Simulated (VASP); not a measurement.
Input of a VASP 6.6.1 run:

Contents of INCAR:

```
ALGO = Fast
EDIFF = 1E-6
ENCUT = 520
GGA = PS
ISIF = 2
ISMEAR = 0
LASPH = T
LCHARG = F
LREAL = F
LWAVE = F
NBANDS = 19
NELM = 80
PREC = Accurate
SIGMA = 0.15
```

File KPOINTS:

```
k-points
0
Gamma
  10 10 10
```

POSCAR

```
Ti
1.0
   -0.0000329364     -3.3756694116     -0.0000092283
   -2.9070204106     -0.0000329364      0.0000871585
    0.0000871585     -0.0000092283     -3.3702656462
Ti
2
Direct
    0.4999999772      0.4999995049      0.5000000511
    0.0000000228      0.0000004951     -0.0000000511
```

Potentials or basis: VASP PAW PBE potentials, release 64 (Ti_sv).

Command:

```sh
$ cat potpaw_PBE.64/Ti_sv/POTCAR > POTCAR
$ mpirun -np 1 vasp_std > vasp.out
```

(1) Estimate the pressure.

(2) Estimate the band gap on the k mesh.

Results:

(1) -0.4 GPa.

(2) zero (bands 12 and 13 overlap by 1.33 eV).

Caveat: the PAW data sets were made with another functional, which shifts forces and pressure a little.

The PBEsol single point behind this (2 atoms in its input) needed 11 min of wall time on one MPI rank of AMD EPYC 7R43 (Zen 3). The host was shared, so the time is rough.
